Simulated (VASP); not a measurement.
# Hf2SnC (P6_3/mmc) in VASP: single point with LDA

Aim: the single point of Hf2SnC with LDA.

All numbers are computed with VASP 6.6.1; they aren't measurements. Logs are shortened: lines on timing, memory, paths and dates and some standing lists are left out, and cuts for length are marked.

**1. The cell of the first run**

The structure is hexagonal, space group P6_3/mmc (No. 194). The conventional cell has a = 3.282 Å, b = 3.282 Å, c = 14.193 Å, α = 90.00°, β = 90.00°, γ = 120.00°. Within 3.1 Å of Hf (site symmetry 3m) lie 3 C at 2.25 Å and 3 Sn at 3.01 Å and 3 Hf at 3.07 Å. Within 4.1 Å of Sn (site symmetry -6m2) lie 6 Hf at 3.01 Å and 6 Sn at 3.28 Å and 6 C at 4.02 Å. Within 3.0 Å of C (site symmetry -3m) lie 6 Hf at 2.25 Å.

**2. Single point, LDA**

Input file INCAR:

```
SYSTEM = Hf2SnC
ALGO = Normal
EDIFF = 1E-7
ENCUT = 520
ISIF = 2
ISMEAR = 0
LASPH = .TRUE.
LCHARG = .TRUE.
LELF = .TRUE.
LREAL = .FALSE.
LVHAR = .TRUE.
LWAVE = .FALSE.
NBANDS = 48
NELM = 100
PREC = Accurate
SIGMA = 0.1
```

Input file KPOINTS:

```
k-points
0
G
  12 12 4
  0 0 0
```

Input file POSCAR:

```
Hf2SnC
1.0
    3.2819680058      0.0000000000      0.0000000000
   -1.6409840029      2.8422676674      0.0000000000
    0.0000000000      0.0000000000     14.1934660401
Hf Sn C
4 2 2
Direct
    0.3333333333      0.6666666667      0.0851946237
    0.6666666667      0.3333333333      0.5851946237
    0.6666666667      0.3333333333      0.9148053763
    0.3333333333      0.6666666667      0.4148053763
    0.3333333333      0.6666666667      0.7500000000
    0.6666666667      0.3333333333      0.2500000000
    0.0000000000      0.0000000000      0.0000000000
    0.0000000000      0.0000000000      0.5000000000
```

Potentials or basis: VASP PAW LDA potentials, release 64 (Hf_pv, Sn_d, C).

On the command line:

```
> cat potpaw_LDA.64/Hf_pv/POTCAR potpaw_LDA.64/Sn_d/POTCAR potpaw_LDA.64/C/POTCAR > POTCAR
> mpirun -np 1 vasp_std > vasp.out
```

OUTCAR:

```text
SYSTEM = Hf2SnC
   EDIFF = 1E-7
   ENCUT = 520
   ISIF = 2
   ISMEAR = 0
   LASPH = .TRUE.
   LREAL = .FALSE.
   NELM = 100
   PREC = Accurate

 ion  position               nearest neighbor table
   1  0.333  0.667  0.085-   7 2.25   7 2.25   7 2.25   6 3.01   6 3.01   6 3.01   3 3.07   3 3.07
                             3 3.07
   2  0.667  0.333  0.585-   8 2.25   8 2.25   8 2.25   5 3.01   5 3.01   5 3.01   4 3.07   4 3.07
                             4 3.07
   3  0.667  0.333  0.915-   7 2.25   7 2.25   7 2.25   5 3.01   5 3.01   5 3.01   1 3.07   1 3.07
                             1 3.07
   4  0.333  0.667  0.415-   8 2.25   8 2.25   8 2.25   6 3.01   6 3.01   6 3.01   2 3.07   2 3.07
                             2 3.07
   5  0.333  0.667  0.750-   2 3.01   3 3.01   2 3.01   3 3.01   2 3.01   3 3.01
   6  0.667  0.333  0.250-   1 3.01   4 3.01   1 3.01   4 3.01   1 3.01   4 3.01
   7  0.000  0.000  0.000-   1 2.25   3 2.25   1 2.25   3 2.25   3 2.25   1 2.25
   8  0.000  0.000  0.500-   2 2.25   4 2.25   4 2.25   2 2.25   2 2.25   4 2.25

  LATTYP: Found a hexagonal cell.
 ALAT       =     3.2819680058
 C/A-ratio  =     4.3246814152

  Lattice vectors:

 A1 = (   3.2819680058,   0.0000000000,   0.0000000000)
 A2 = (  -1.6409840029,   2.8422676674,   0.0000000000)
 A3 = (   0.0000000000,   0.0000000000,  14.1934660401)

Analysis of symmetry for initial positions (statically):
=====================================================================
 Subroutine PRICEL returns:
 Original cell was already a primitive cell.

 Routine SETGRP: Setting up the symmetry group for a
 hexagonal supercell.

 Subroutine GETGRP returns: Found 24 space group operations
 (whereof 12 operations were pure point group operations)
 out of a pool of 24 trial point group operations.

The static configuration has the point symmetry D_3d.
 The point group associated with its full space group is D_6h.

Analysis of symmetry for dynamics (positions and initial velocities):
=====================================================================
 Subroutine PRICEL returns:
 Original cell was already a primitive cell.

 Routine SETGRP: Setting up the symmetry group for a
 hexagonal supercell.

 Subroutine GETGRP returns: Found 24 space group operations
 (whereof 12 operations were pure point group operations)
 out of a pool of 24 trial point group operations.

The dynamic configuration has the point symmetry D_3d.
 The point group associated with its full space group is D_6h.

 Subroutine INISYM returns: Found 24 space group operations
 (whereof 12 operations are pure point group operations),
 and found     1 'primitive' translations

----------------------------------------------------------------------------------------

                                     Primitive cell

  volume of cell :     132.3999

  direct lattice vectors                    reciprocal lattice vectors
     3.281968006  0.000000000  0.000000000     0.304695231  0.175915874  0.000000000
    -1.640984003  2.842267667  0.000000000     0.000000000  0.351831747  0.000000000
     0.000000000  0.000000000 14.193466040     0.000000000  0.000000000  0.070454954

  length of vectors
     3.281968006  3.281968006 14.193466040     0.351831747  0.351831747  0.070454954

  position of ions in fractional coordinates (direct lattice)
     0.333333333  0.666666667  0.085194624
     0.666666667  0.333333333  0.585194624
     0.666666667  0.333333333  0.914805376
     0.333333333  0.666666667  0.414805376
     0.333333333  0.666666667  0.750000000
     0.666666667  0.333333333  0.250000000
     0.000000000  0.000000000  0.000000000
     0.000000000  0.000000000  0.500000000

  ion indices of the primitive-cell ions
   primitive index   ion index
                 1           1
                 2           2
                 3           3
                 4           4
                 5           5
                 6           6
                 7           7
                 8           8

----------------------------------------------------------------------------------------

 KPOINTS: k-points

Automatic generation of k-mesh.
 Grid dimensions read from file:
 generate k-points for:   12   12    4

 Generating k-lattice:

  Cartesian coordinates                     Fractional coordinates (reciprocal lattice)
     0.025391269  0.014659656  0.000000000     0.083333333  0.000000000  0.000000000
     0.000000000  0.029319312  0.000000000     0.000000000  0.083333333  0.000000000
     0.000000000  0.000000000  0.017613739     0.000000000  0.000000000  0.250000000

  Length of vectors
     0.029319312  0.029319312  0.017613739

  Shift w.r.t. Gamma in fractional coordinates (k-lattice)
     0.000000000  0.000000000  0.000000000

 Subroutine IBZKPT returns following result:
 ===========================================

 Found     57 irreducible k-points:

 Following reciprocal coordinates:
            Coordinates               Weight
  0.000000  0.000000  0.000000      1.000000
  0.083333  0.000000  0.000000      6.000000
  0.166667  0.000000  0.000000      6.000000
  0.250000  0.000000  0.000000      6.000000
  0.333333  0.000000  0.000000      6.000000
  0.416667  0.000000  0.000000      6.000000
[... 16 lines left out ...]
  0.250000  0.000000  0.250000     12.000000
  0.333333  0.000000  0.250000     12.000000
 [... further k-points ...]
   k-points           NKPTS =     57   k-points in BZ     NKDIM =     57   number of bands    NBANDS=     48
   number of dos      NEDOS =    301   number of ions     NIONS =      8
   total plane-waves  NPLWV =  62208
   dimension x,y,z NGX =    24 NGY =   24 NGZ =  108
   dimension x,y,z NGXF=    48 NGYF=   48 NGZF=  216
   ions per type =               4   2   2
   NGX,Y,Z   is equivalent  to a cutoff of  12.16, 12.16, 12.65 a.u.
   NGXF,Y,Z  is equivalent  to a cutoff of  24.31, 24.31, 25.30 a.u.
 SYSTEM =  Hf2SnC
   PREC   = accura    normal or accurate (medium, high low for compatibility)
   ISTART =      0    job   : 0-new  1-cont  2-samecut
   ICHARG =      2    charge: 1-file 2-atom 10-const
   ISPIN  =      1    spin polarized calculation?
   LNONCOLLINEAR =      F non collinear calculations
   LSORBIT =      F    spin-orbit coupling
   LASPH  =      T    aspherical Exc in radial PAW
   ENCUT  =  520.0 eV  38.22 Ry    6.18 a.u.   6.10  6.10 26.39*2*pi/ulx,y,z
   NELM   =    100;   NELMIN=  2; NELMDL= -5     # of ELM steps
   EDIFF  = 0.1E-06   stopping-criterion for ELM
   LREAL  =      F    real-space projection
   EDIFFG = 0.1E-05   stopping-criterion for IOM
   NSW    =      0    number of steps for IOM
   IBRION =     -1    ionic relax: 0-MD 1-quasi-New 2-CG
   NFREE  =      0    steps in history (QN), initial steepest desc. (CG)
   ISIF   =      2    stress and relaxation
   ISYM   =      2    0-nonsym 1-usesym 2-fastsym
   POTIM  = 0.5000    time-step for ionic-motion
   TEBEG  =    0.0;   TEEND  =   0.0 temperature during run
   PSTRESS=    0.0 pullay stress
   NELECT =      76.0000    total number of electrons
   NUPDOWN=      -1.0000    fix difference up-down
   EMIN   =  10.00;   EMAX   =-10.00  energy-range for DOS
   EFERMI =   0.00;   METHOD = LEGACY
   ISMEAR =     0;   SIGMA  =   0.10  broadening in eV -4-tet -1-fermi 0-gaus
   EFERMI_NEDOS =   21; number of points for ismear=-14 and -15
   IALGO  =     38    algorithm
   IMIX   =      4    mixing-type and parameters
     AMIX     =   0.40;   BMIX     =  1.00
     AMIX_MAG =   1.60;   BMIX_MAG =  1.00
  volume/ion in A,a.u.               =      16.55       111.68
  Fermi-wavevector in a.u.,A,eV,Ry     =   1.360557  2.571080 25.185956  1.851116
  Thomas-Fermi vector in A             =   2.487209
   LORBIT       =      0    0 simple, 1 ext, 2 COOP (PROOUT), +10 PAW based schemes
   GGA     = CA    functional components
   LHFCALC =     F    Hartree Fock is set to
   AEXX    =    0.0000 exact exchange contribution
   IVDW    =     0    specifies the selected vdW correction
   LEPSILON=     F    determine dielectric tensor
   LRPA    =     F    only Hartree local field effects (RPA)
 non-spin polarized calculation
 Gauss-broadening in eV      SIGMA  =   0.10
  energy-cutoff  :      520.00
  volume of cell :      132.40
 maximum number of plane-waves:      3612
   NGX = 13   NGY = 13   NGZ = 53

 number of electron      75.9999993 magnetization

 Free energy of the ion-electron system (eV)
  ---------------------------------------------------
  ext. energy  EPLUGINS =         0.00000000
  ---------------------------------------------------
  free energy    TOTEN  =       -78.98647139 eV

  energy without entropy =      -78.96560302  energy(sigma->0) =      -78.97603720

 E-fermi :   7.6906     XC(G=0): -12.0975

 val. band max:        7.6852296066   @ k =   0.1667   0.1667   0.2500
 cond. band min:       7.7037223776   @ k =   0.3333   0.3333   0.5000
 fundamental gap:      0.0184927710
 Fermi energy:         7.6906001850

 k-point     1 :       0.0000    0.0000    0.0000
  band No.  band energies     occupation
      1     -23.0176      2.00000
      2     -23.0093      2.00000
      3     -22.4384      2.00000
      4     -22.4286      2.00000
      5     -22.3526      2.00000
      6     -22.3526      2.00000
[... 40 lines left out ...]
     47      11.5451      0.00000
     48      11.6013      0.00000

 k-point     2 :       0.0833    0.0000    0.0000
  band No.  band energies     occupation
      1     -23.0073      2.00000
      2     -22.9996      2.00000
      3     -22.4642      2.00000
      4     -22.4564      2.00000
      5     -22.3665      2.00000
      6     -22.3658      2.00000
[... 40 lines left out ...]
     47      11.6662      0.00000
     48      11.7579      0.00000

 k-point     3 :       0.1667    0.0000    0.0000
  band No.  band energies     occupation
      1     -22.9801      2.00000
      2     -22.9743      2.00000
      3     -22.5522      2.00000
      4     -22.5471      2.00000
      5     -22.3995      2.00000
      6     -22.3991      2.00000
[... 40 lines left out ...]
     47      11.5187      0.00000
     48      11.5580      0.00000

 k-point     4 :       0.2500    0.0000    0.0000
  band No.  band energies     occupation
      1     -22.9489      2.00000
      2     -22.9456      2.00000
      3     -22.6817      2.00000
      4     -22.6777      2.00000
      5     -22.4861      2.00000
      6     -22.4829      2.00000
[... 958 lines left out ...]
     47      11.6396      0.00000
     48      11.6718      0.00000

 k-point    23 :       0.2500    0.0000    0.2500
  band No.  band energies     occupation
      1     -22.9484      2.00000
      2     -22.9461      2.00000
      3     -22.6811      2.00000
      4     -22.6783      2.00000
      5     -22.4856      2.00000
      6     -22.4834      2.00000
[... 40 lines left out ...]
     47      11.4199      0.00000
     48      11.4790      0.00000

 k-point    24 :       0.3333    0.0000    0.2500
  band No.  band energies     occupation
      1     -22.9362      2.00000
      2     -22.9353      2.00000
      3     -22.8079      2.00000
      4     -22.8056      2.00000
      5     -22.5569      2.00000
      6     -22.5538      2.00000
[... 40 lines left out ...]
     47      11.4334      0.00000
     48      11.4374      0.00000

 [... further k-points ...]

------------------------ aborting loop because EDIFF is reached ----------------------------------------

  FORCE on cell =-STRESS in cart. coord.  units (eV):
  Direction    XX          YY          ZZ          XY          YZ          ZX
  --------------------------------------------------------------------------------------
  -------------------------------------------------------------------------------------
  Total        0.1937223      0.1937223      0.2556429      0.0000000      0.0000000      0.0000000
  in kB        2.3442425      2.3442425      3.0935452      0.0000000      0.0000000      0.0000000
  external PRESSURE =       2.5940101 kB  Pullay stress =       0.0000000 kB

 VOLUME and BASIS-vectors are now :
 -----------------------------------------------------------------------------
  energy-cutoff  :      520.00
  volume of cell :      132.40
      direct lattice vectors                 reciprocal lattice vectors
     3.281968006  0.000000000  0.000000000     0.304695231  0.175915874  0.000000000
    -1.640984003  2.842267667  0.000000000     0.000000000  0.351831747  0.000000000
     0.000000000  0.000000000 14.193466040     0.000000000  0.000000000  0.070454954

 POSITION                                       TOTAL-FORCE (eV/Angst)
 -----------------------------------------------------------------------------------
     -0.00000      1.89485      1.20921        -0.000000      0.000000     -0.028066
      1.64098      0.94742      8.30594         0.000000     -0.000000     -0.028066
      1.64098      0.94742     12.98426         0.000000     -0.000000      0.028066
     -0.00000      1.89485      5.88753        -0.000000      0.000000      0.028066
     -0.00000      1.89485     10.64510         0.000000      0.000000      0.000000
      1.64098      0.94742      3.54837        -0.000000     -0.000000      0.000000
      0.00000      0.00000      0.00000        -0.000000     -0.000000      0.000000
      0.00000      0.00000      7.09673        -0.000000     -0.000000      0.000000
 -----------------------------------------------------------------------------------
    total drift:                               -0.000000      0.000000     -0.000000

  FREE ENERGIE OF THE ION-ELECTRON SYSTEM (eV)
  ---------------------------------------------------
  free  energy   TOTEN  =       -78.9864713908 eV

  energy  without entropy=      -78.9656030181  energy(sigma->0) =      -78.97603720
```

It took 6.6 min on 1 thread of Intel Xeon Platinum 8259CL at 2.50GHz (Skylake/Cascade Lake), shared host; peak memory 0.41 GiB.

Results:

```yaml
Free_energy: -78.9865 eV
Pressure: 0.3 GPa
Largest_force: 0.028 eV/Å
Band_gap_on_the_k_mesh: zero (bands 38 and 39 overlap by 1.64 eV)
```

Forces in eV/Å, atoms in the order of the input:
```
Hf   0.000  0.000 -0.028
Hf   0.000  0.000 -0.028
Hf   0.000  0.000  0.028
Hf   0.000  0.000  0.028
Sn   0.000  0.000  0.000
Sn   0.000  0.000  0.000
C    0.000  0.000  0.000
C    0.000  0.000  0.000
```

Levels at points of the mesh, in eV from the Fermi level:
| k point | band 36 | band 37 | band 38 | band 39 | band 40 | band 41 |
| --- | --- | --- | --- | --- | --- | --- |
| (0.00, 0.00, 0.00) | 0.70 | 0.87 | 0.87 | 0.92 | 0.92 | 2.30 |
| (0.50, 0.00, 0.00) | -2.02 | -2.01 | -2.01 | 1.43 | 1.51 | 2.22 |
| (0.00, 0.00, 0.50) | 0.43 | 0.90 | 0.90 | 0.90 | 0.90 | 2.49 |
| (0.50, 0.00, 0.50) | -2.10 | -2.00 | -2.00 | 1.80 | 1.80 | 1.97 |

Caveat: spin-orbit coupling is left out, which moves the levels of the heavy elements.
